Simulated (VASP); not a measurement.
Input of a VASP 6.6.1 run:

File POSCAR:

```
WSe2
1.0
    3.3278589548      0.0000000000      0.0000000000
   -1.6639294774      2.8820103951      0.0000000000
    0.0000000000      0.0000000000     30.7219297216
W Se
1 2
Direct
    0.0000000000      0.0000000000      0.2929503479
    0.3333333333      0.6666666667      0.3473969715
    0.6666666667      0.3333333333      0.2385037243
```

File INCAR.step1:

```
  PREC = Accurate
  ENCUT = 440
  ISMEAR = -1
  SIGMA = 0.02
  LREAL = False
  LASPH = True
  NELM = 120
  LDIPOL = True
  IDIPOL = 3
  DIPOL = 0.5 0.5 0.293
  NBANDS = 20
  GGA = PE
  ALGO = Normal
  EDIFF = 1E-5
  LWAVE = True
  LCHARG = False
  GGA_COMPAT = False
  NELMDL = -8
```

INCAR.step2

```
  PREC = Accurate
  ENCUT = 440
  EDIFF = 1E-6
  ISMEAR = -1
  SIGMA = 0.02
  LREAL = False
  LASPH = True
  NELM = 120
  ALGO = Normal
  ISIF = 2
  LWAVE = False
  LCHARG = False
  LDIPOL = True
  IDIPOL = 3
  DIPOL = 0.5 0.5 0.293
  METAGGA = R2SCAN
  LMIXTAU = True
  NBANDS = 20
  ISTART = 1
  GGA_COMPAT = False
```

The input KPOINTS:

```
Automatic mesh
0
Gamma
  12 12 1
```

Potentials or basis: VASP PAW PBE potentials, release 64 (W_sv, Se).

Run with:

```bash
$ cat potpaw_PBE.64/W_sv/POTCAR potpaw_PBE.64/Se/POTCAR > POTCAR
$ cp INCAR.step1 INCAR
$ mpirun -np 1 vasp_std > vasp.out
$ cp INCAR.step2 INCAR
$ mpirun -np 1 vasp_std > vasp.out
```

(1) Estimate the band gap on the k mesh.

(2) Estimate the largest force.

Results:

(1) zero (bands 13 and 14 overlap by 0.64 eV).

(2) 0.034 eV/Å.

Caveat: the PAW data sets were made with another functional, which shifts forces and pressure a little; spin-orbit coupling is left out, which moves the levels of the heavy elements.

Run time: the r2SCAN single point behind this (3 atoms in its input) took 7.6 min of wall time on one MPI rank of Intel Xeon (Emerald Rapids). The host was shared, so the time is rough.
